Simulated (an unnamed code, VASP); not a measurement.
**One calculation of MnSi, two programs**

```
CELL_PARAMETERS angstrom
4.55800 0.00000 0.00000
0.00000 4.55800 0.00000
0.00000 0.00000 4.55800
ATOMIC_POSITIONS crystal
Mn 0.13522 0.13522 0.13522
Mn 0.63522 0.36478 0.86478
Mn 0.86478 0.63522 0.36478
Mn 0.36478 0.86478 0.63522
Si 0.84460 0.84460 0.84460
Si 0.34460 0.65540 0.15540
Si 0.15540 0.34460 0.65540
Si 0.65540 0.15540 0.34460
```

Alike in both runs: functional PBEsol; k mesh 8 × 8 × 8; occupations fermi-dirac, width 0.05 eV; collinear spin.

The unnamed code relaxed the structure, and its values are those at the end. VASP's run is a single point on that final structure, the one shown.

```csv
,VASP,unnamed code
version,VASP 6.6.1,unnamed code
potentials or method,"VASP PAW PBE potentials, release 64 (Mn_pv, Si)","scalar-relativistic, plane waves, PAW"
plane-wave cutoff (eV),500,420
valence electrons in the cell,68,76
```

```csv
,VASP,unnamed code,unnamed code less VASP
gap on the k mesh at the Fermi level (eV),none,none,-
pressure (GPa),-11.3,-11.4,-0.07
rms of the force components (eV/Å),0.007,0.001,-0.0065
net moment per atom (μB),0.49,0.49,0.000
size of the moment on the site where the two differ most (μB),1.04,0.99,-0.048
```

VASP's potentials were made for PBE, not for PBEsol. Site moments also hang on the region over which each program counts them. A gap of «none» marks a metal or a gap that the smearing closes. VASP's potentials hold 68 valence electrons a cell and the unnamed code's 76, so a difference there can come from the potentials and not from the codes. The unnamed code's warnings: stress scf threshold loose.

Cost of the runs:

- unnamed code: 27 s of wall time on 8 threads of an Arm Neoverse V2, started by `dft run input.yaml --threads 8 --pin off --max-ram 16384MiB --backend cpu --events-out ev --progress --plain --runs-dir out`.

Each run was timed once on a shared host, so it is rough. The unnamed code's time covers its whole relaxation, of 4 steps. The unnamed code was a development build. These times show the scale of the cost.
